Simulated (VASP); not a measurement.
MgTe4: single point with PBE

The system is MgTe4.

```
Mg Te
1.0
     5.42005    0.00000    0.00000
     0.00000    5.42005    0.00000
     0.00000    0.00000    5.42005
Mg Te
1 4
Direct
  0.00000 0.00000 0.00000
  0.50000 0.00000 0.00000
  0.00000 0.50000 0.00000
  0.00000 0.00000 0.50000
  0.50000 0.50000 0.50000
```

| Quantity | Value |
| --- | --- |
| Program | VASP 6.6.1 |
| Task | single point |
| Functional | PBE |
| Potentials or basis | VASP PAW PBE potentials, release 64 (Mg, Te) |
| Cutoff | 600 eV |
| k mesh | 8 × 8 × 8, shifted |
| Occupations | gaussian, width 0.1 eV |
| Spin | no spin polarisation |

```
Pressure               : 0.0 GPa
Band gap on the k mesh : zero (bands 13 and 14 overlap by 0.97 eV)
```

Levels at points of the mesh, in eV from the Fermi level:
| k point | band 9 | band 10 | band 11 | band 12 | band 13 | band 14 | band 15 | band 16 | band 17 | band 18 |
| --- | --- | --- | --- | --- | --- | --- | --- | --- | --- | --- |
| (0.06, 0.06, 0.06) | -1.24 | -1.24 | -0.67 | -0.67 | -0.53 | 1.07 | 1.40 | 1.40 | 2.10 | 4.43 |

Wall time 64 s on 1 thread of Intel(R) Xeon(R) Processor (Emerald Rapids), on a shared host, peak memory 0.35 GiB.

Caveat: spin-orbit coupling is left out, which moves the levels of the heavy elements.
